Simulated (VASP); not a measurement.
**SnO: single point with PBE**

SnO:

```xyz
2
Lattice="0.0000 2.8534 2.3838 2.8534 0.0000 2.3838 2.8534 2.8534 0.0000" Properties=species:S:1:pos:R:3 pbc="T T T"
Sn    0.0000    0.0000    0.0000
O     1.4267    1.4267    1.1919
```

This cell differs from its parent crystal: epitaxial xy strain +5.4%.

| Property | Result |
| --- | --- |
| Program | VASP 6.6.1 |
| Task | single point |
| Functional | PBE |
| Potentials or basis | VASP PAW PBE potentials, release 64 (Sn_d, O) |
| Cutoff | 600 eV |
| k mesh | 8 × 8 × 8 |
| Occupations | fermi-dirac, width 0.02 eV |
| Spin | no spin polarisation |
| Dipole correction | no |
| Further INCAR settings | ALGO = Normal; EDIFF = 1e-06; NBANDS = 17 |

```
Pressure               : 2.6 GPa
Band gap on the k mesh : zero (bands 10 and 11 overlap by 0.63 eV)
```

Stress tensor (GPa, compression positive):
```
2.74 0.00 0.00
0.00 2.74 0.00
0.00 0.00 2.42
```

Levels at points of the mesh, in eV from the Fermi level:
| k point | band 7 | band 8 | band 9 | band 10 | band 11 | band 12 | band 13 | band 14 |
| --- | --- | --- | --- | --- | --- | --- | --- | --- |
| (0.00, 0.00, 0.00) | -6.35 | -3.83 | -3.83 | -3.38 | 4.37 | 4.92 | 4.92 | 9.34 |
| (0.50, 0.00, 0.00) | -8.01 | -4.40 | -3.82 | -2.48 | 1.67 | 4.07 | 5.38 | 8.65 |
| (0.50, 0.50, 0.00) | -6.99 | -5.31 | -5.31 | -0.83 | -0.51 | 4.83 | 4.83 | 5.86 |
| (0.50, 0.00, 0.50) | -8.22 | -4.62 | -4.53 | -0.58 | 0.13 | 4.62 | 5.54 | 6.53 |

Run time: 50 s on 1 thread of Intel Xeon 8481C (shared host), peak memory 0.2 GiB.

Caveat: the cell differs from its parent crystal (epitaxial xy strain +5.4%); the structure was generated, so it needn't be the stable form of SnO; semilocal functionals underestimate gaps, and a narrow one can read as zero; spin-orbit coupling is left out, which moves the levels of the heavy elements.
